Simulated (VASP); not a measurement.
# MgI2 in VASP: single point with PBEsol

Aim: the single point of MgI2 with PBEsol.

Everything below comes from runs of VASP 6.6.1. Logs are shortened: lines on timing, memory, paths and dates and some standing lists are left out, and cuts for length are marked.

**1. The cell of the first run**

The cell holds a slab with vacuum, 3 atoms: a = 4.194 Å, b = 4.194 Å, c = 22.000 Å, α = 90.00°, β = 90.00°, γ = 120.00°.

**2. Single point, PBEsol**

The input, INCAR:

```
SYSTEM = MgI2
PREC     = Accurate       ! precision mode
ENCUT    = 520            ! plane-wave cutoff, eV
EDIFF    = 1E-6           ! SCF threshold, eV
ISMEAR   = 0              ! smearing method
SIGMA    = 0.04           ! smearing width, eV
LREAL    = .FALSE.        ! projectors in reciprocal space
LASPH    = .TRUE.         ! aspherical terms in the spheres
NELM     = 120            ! most SCF steps
ALGO     = Normal         ! electronic algorithm
ISIF     = 2              ! what is computed and relaxed
LWAVE    = .FALSE.        ! write WAVECAR
LCHARG   = .FALSE.        ! write CHGCAR
LDIPOL   = .TRUE.       
IDIPOL   = 3            
DIPOL    = 0.5 0.5 0.412
GGA      = PS             ! functional
NBANDS   = 15             ! bands
GGA_COMPAT= .FALSE.      
NELMDL   = -8
```

The input, KPOINTS:

```
regular mesh
0
G
  9 9 1
  0 0 0
```

The input, POSCAR:

```
MgI2
1.0
    4.1939627130      0.0000000000      0.0000000000
   -2.0969813565      3.6320782520      0.0000000000
    0.0000000000      0.0000000000     22.0000000000
I Mg
2 1
Direct
    0.3333333333      0.6666666667      0.3370552166
    0.6666666766      0.3333333306      0.4866158529
    0.0000000034     -0.0000000027      0.4118473047
```

Potentials or basis: VASP PAW PBE potentials, release 64 (I, Mg).

The run is started by

```console
> cat potpaw_PBE.64/I/POTCAR potpaw_PBE.64/Mg/POTCAR > POTCAR
> mpirun -np 1 vasp_std > vasp.out
```

OUTCAR:

```text
SYSTEM = MgI2
   PREC = Accurate
   ENCUT = 520
   EDIFF = 1E-6
   ISMEAR = 0
   LREAL = .FALSE.
   LASPH = .TRUE.
   NELM = 120
   ISIF = 2
   GGA = PS
   NELMDL = -8

 ion  position               nearest neighbor table
   1  0.333  0.667  0.337-   3 2.93   3 2.93   3 2.93
   2  0.667  0.333  0.487-   3 2.93   3 2.93   3 2.93
   3  0.000  1.000  0.412-   2 2.93   2 2.93   2 2.93   1 2.93   1 2.93   1 2.93

  LATTYP: Found a hexagonal cell.
 ALAT       =     4.1939627130
 C/A-ratio  =     5.2456355732

  Lattice vectors:

 A1 = (   4.1939627130,   0.0000000000,   0.0000000000)
 A2 = (  -2.0969813565,   3.6320782520,   0.0000000000)
 A3 = (   0.0000000000,   0.0000000000,  22.0000000000)

Analysis of symmetry for initial positions (statically):
=====================================================================
 Subroutine PRICEL returns:
 Original cell was already a primitive cell.

 Routine SETGRP: Setting up the symmetry group for a
 hexagonal supercell.

 Subroutine GETGRP returns: Found  6 space group operations
 (whereof  6 operations were pure point group operations)
 out of a pool of 24 trial point group operations.

The static configuration has the point symmetry C_3v.

Analysis of symmetry for dynamics (positions and initial velocities):
=====================================================================
 Subroutine PRICEL returns:
 Original cell was already a primitive cell.

 Routine SETGRP: Setting up the symmetry group for a
 hexagonal supercell.

 Subroutine GETGRP returns: Found  6 space group operations
 (whereof  6 operations were pure point group operations)
 out of a pool of 24 trial point group operations.

The dynamic configuration has the point symmetry C_3v.

 Subroutine INISYM returns: Found  6 space group operations
 (whereof  6 operations are pure point group operations),
 and found     1 'primitive' translations

----------------------------------------------------------------------------------------

                                     Primitive cell

  volume of cell :     335.1216

  direct lattice vectors                    reciprocal lattice vectors
     4.193962713  0.000000000  0.000000000     0.238437981  0.137662232  0.000000000
    -2.096981357  3.632078252  0.000000000     0.000000000  0.275324465  0.000000000
     0.000000000  0.000000000 22.000000000     0.000000000  0.000000000  0.045454545

  length of vectors
     4.193962713  4.193962713 22.000000000     0.275324465  0.275324465  0.045454545

  position of ions in fractional coordinates (direct lattice)
     0.333333333  0.666666667  0.337055217
     0.666666677  0.333333331  0.486615853
     0.000000003  0.999999997  0.411847305

  ion indices of the primitive-cell ions
   primitive index   ion index
                 1           1
                 2           2
                 3           3

----------------------------------------------------------------------------------------

 KPOINTS: regular mesh

Automatic generation of k-mesh.
 Grid dimensions read from file:
 generate k-points for:    9    9    1

 Generating k-lattice:

  Cartesian coordinates                     Fractional coordinates (reciprocal lattice)
     0.026493109  0.015295804  0.000000000     0.111111111  0.000000000  0.000000000
     0.000000000  0.030591607  0.000000000     0.000000000  0.111111111  0.000000000
     0.000000000  0.000000000  0.045454545     0.000000000  0.000000000  1.000000000

  Length of vectors
     0.030591607  0.030591607  0.045454545

  Shift w.r.t. Gamma in fractional coordinates (k-lattice)
     0.000000000  0.000000000  0.000000000

 Subroutine IBZKPT returns following result:
 ===========================================

 Found     12 irreducible k-points:

 Following reciprocal coordinates:
            Coordinates               Weight
  0.000000  0.000000  0.000000      1.000000
  0.111111 -0.000000  0.000000      6.000000
  0.222222 -0.000000  0.000000      6.000000
  0.333333  0.000000  0.000000      6.000000
  0.444444 -0.000000  0.000000      6.000000
  0.111111  0.111111  0.000000      6.000000
  0.222222  0.111111  0.000000     12.000000
  0.333333  0.111111  0.000000     12.000000
  0.444444  0.111111  0.000000      6.000000
  0.222222  0.222222  0.000000      6.000000
  0.333333  0.222222  0.000000     12.000000
  0.333333  0.333333  0.000000      2.000000
   k-points           NKPTS =     12   k-points in BZ     NKDIM =     12   number of bands    NBANDS=     15
   number of dos      NEDOS =    301   number of ions     NIONS =      3
   total plane-waves  NPLWV = 172032
   dimension x,y,z NGX =    32 NGY =   32 NGZ =  168
   dimension x,y,z NGXF=    64 NGYF=   64 NGZF=  336
   ions per type =               2   1
   NGX,Y,Z   is equivalent  to a cutoff of  12.68, 12.68, 12.70 a.u.
   NGXF,Y,Z  is equivalent  to a cutoff of  25.37, 25.37, 25.39 a.u.
 SYSTEM =  MgI2
   PREC   = accura    normal or accurate (medium, high low for compatibility)
   ISTART =      0    job   : 0-new  1-cont  2-samecut
   ICHARG =      2    charge: 1-file 2-atom 10-const
   ISPIN  =      1    spin polarized calculation?
   LNONCOLLINEAR =      F non collinear calculations
   LSORBIT =      F    spin-orbit coupling
   LASPH  =      T    aspherical Exc in radial PAW
   ENCUT  =  520.0 eV  38.22 Ry    6.18 a.u.   7.80  7.80 40.91*2*pi/ulx,y,z
   NELM   =    120;   NELMIN=  2; NELMDL= -8     # of ELM steps
   EDIFF  = 0.1E-05   stopping-criterion for ELM
   LREAL  =      F    real-space projection
   EDIFFG = 0.1E-04   stopping-criterion for IOM
   NSW    =      0    number of steps for IOM
   IBRION =     -1    ionic relax: 0-MD 1-quasi-New 2-CG
   NFREE  =      0    steps in history (QN), initial steepest desc. (CG)
   ISIF   =      2    stress and relaxation
   ISYM   =      2    0-nonsym 1-usesym 2-fastsym
   POTIM  = 0.5000    time-step for ionic-motion
   TEBEG  =    0.0;   TEEND  =   0.0 temperature during run
   PSTRESS=    0.0 pullay stress
   NELECT =      16.0000    total number of electrons
   NUPDOWN=      -1.0000    fix difference up-down
   EMIN   =  10.00;   EMAX   =-10.00  energy-range for DOS
   EFERMI =   0.00;   METHOD = LEGACY
   ISMEAR =     0;   SIGMA  =   0.04  broadening in eV -4-tet -1-fermi 0-gaus
   EFERMI_NEDOS =   21; number of points for ismear=-14 and -15
   IALGO  =     38    algorithm
   IMIX   =      4    mixing-type and parameters
     AMIX     =   0.40;   BMIX     =  1.00
     AMIX_MAG =   1.60;   BMIX_MAG =  1.00
  volume/ion in A,a.u.               =     111.71       753.84
  Fermi-wavevector in a.u.,A,eV,Ry     =   0.593901  1.122310  4.799024  0.352718
  Thomas-Fermi vector in A             =   1.643277
   LORBIT       =      0    0 simple, 1 ext, 2 COOP (PROOUT), +10 PAW based schemes
   GGA     = PS    functional components
   LHFCALC =     F    Hartree Fock is set to
   AEXX    =    0.0000 exact exchange contribution
   IVDW    =     0    specifies the selected vdW correction
   LEPSILON=     F    determine dielectric tensor
   LRPA    =     F    only Hartree local field effects (RPA)
 non-spin polarized calculation
 Gauss-broadening in eV      SIGMA  =   0.04
  energy-cutoff  :      520.00
  volume of cell :      335.12
 maximum number of plane-waves:      9051
 NGX is ok and might be reduce to    32
   NGX = 15   NGY = 15   NGZ = 81

 number of electron      16.0000000 magnetization

 dipolmoment           0.000000      0.000000     -0.000105 electrons x Angstroem

 Free energy of the ion-electron system (eV)
  ---------------------------------------------------
  ext. energy  EPLUGINS =         0.00000000
  ---------------------------------------------------
  free energy    TOTEN  =        -8.39200037 eV

  energy without entropy =       -8.39200037  energy(sigma->0) =       -8.39200037

 E-fermi :  -3.6989     XC(G=0):  -2.9701

 val. band max:       -3.8878219289   @ k =   0.0000   0.0000   0.0000
 cond. band min:      -0.1890344839   @ k =   0.4444  -0.0000   0.0000
 fundamental gap:      3.6987874450
 Fermi energy:        -3.6989131320

 k-point     1 :       0.0000    0.0000    0.0000
  band No.  band energies     occupation
      1     -15.7057      2.00000
      2     -15.1528      2.00000
      3      -6.7812      2.00000
      4      -4.4141      2.00000
      5      -4.1847      2.00000
      6      -4.1847      2.00000
      7      -3.8878      2.00000
      8      -3.8878      2.00000
      9       0.1207      0.00000
     10       0.8999      0.00000
     11       2.2784      0.00000
     12       2.3065      0.00000
     13       2.7472      0.00000
     14       2.7472      0.00000
     15       2.9137      0.00000

 k-point     2 :       0.1111   -0.0000    0.0000
  band No.  band energies     occupation
      1     -15.6463      2.00000
      2     -15.1183      2.00000
      3      -6.7324      2.00000
      4      -4.7677      2.00000
      5      -4.3346      2.00000
      6      -4.3288      2.00000
      7      -4.2333      2.00000
      8      -3.9109      2.00000
      9       0.5391      0.00000
     10       1.3590      0.00000
     11       2.1313      0.00000
     12       2.3526      0.00000
     13       2.6947      0.00000
     14       2.9719      0.00000
     15       3.1778      0.00000
[... 149 lines left out ...]
      3      -7.0707      2.00000
      4      -6.4271      2.00000
      5      -5.9539      2.00000
      6      -5.3951      2.00000
      7      -4.7026      2.00000
      8      -4.3919      2.00000
      9       0.5870      0.00000
     10       2.4511      0.00000
     11       2.8452      0.00000
     12       3.0179      0.00000
     13       3.5837      0.00000
     14       4.4193      0.00000
     15       4.6478      0.00000

 k-point    12 :       0.3333    0.3333    0.0000
  band No.  band energies     occupation
      1     -14.9271      2.00000
      2     -14.9256      2.00000
      3      -6.9767      2.00000
      4      -6.2809      2.00000
      5      -6.2799      2.00000
      6      -5.7229      2.00000
      7      -4.5467      2.00000
      8      -4.5462      2.00000
      9       0.6483      0.00000
     10       2.6923      0.00000
     11       2.6928      0.00000
     12       3.9767      0.00000
     13       4.2981      0.00000
     14       4.4259      0.00000
     15       4.4271      0.00000

------------------------ aborting loop because EDIFF is reached ----------------------------------------

 vacuum level on the upper side and lower side of the slab       (xc-potential included)        -0.139        -0.138

  FORCE on cell =-STRESS in cart. coord.  units (eV):
  Direction    XX          YY          ZZ          XY          YZ          ZX
  --------------------------------------------------------------------------------------
  -------------------------------------------------------------------------------------
  Total       -0.5626838     -0.5626838     -0.0216306     -0.0000000      0.0000000      0.0000000
  in kB       -2.6901256     -2.6901256     -0.1034134     -0.0000000      0.0000000      0.0000000
  external PRESSURE =      -1.8278882 kB  Pullay stress =       0.0000000 kB

 VOLUME and BASIS-vectors are now :
 -----------------------------------------------------------------------------
  energy-cutoff  :      520.00
  volume of cell :      335.12
      direct lattice vectors                 reciprocal lattice vectors
     4.193962713  0.000000000  0.000000000     0.238437981  0.137662232  0.000000000
    -2.096981357  3.632078252  0.000000000     0.000000000  0.275324465  0.000000000
     0.000000000  0.000000000 22.000000000     0.000000000  0.000000000  0.045454545

 POSITION                                       TOTAL-FORCE (eV/Angst)
 -----------------------------------------------------------------------------------
     -0.00000      2.42139      7.41521         0.000000     -0.000000      0.006929
      2.09698      1.21069     10.70555        -0.000000      0.000000     -0.005227
     -2.09698      3.63208      9.06064         0.000000     -0.000000     -0.001703
 -----------------------------------------------------------------------------------
    total drift:                               -0.000026      0.000005      0.000110

  FREE ENERGIE OF THE ION-ELECTRON SYSTEM (eV)
  ---------------------------------------------------
  free  energy   TOTEN  =        -8.3920003676 eV

  energy  without entropy=       -8.3920003676  energy(sigma->0) =       -8.39200037

 vacuum level on the upper side and lower side of the slab         2.476         2.477
```

Run time: 2.7 min. Hardware: 1 thread of Intel Xeon 8259CL, shared host; peak memory 0.43 GiB.

Results:

```yaml
Free_energy: -8.3920 eV
Largest_force: 0.007 eV/Å
Band_gap_on_the_k_mesh: 3.70 eV (least direct gap 4.01 eV)
```

Forces in eV/Å, atoms in the order of the input:
```
I    0.000  0.000  0.007
I    0.000  0.000 -0.005
Mg   0.000  0.000 -0.002
```

Caveat: the PAW data sets were made with another functional, which shifts forces and pressure a little; spin-orbit coupling is left out, which moves the levels of the heavy elements.
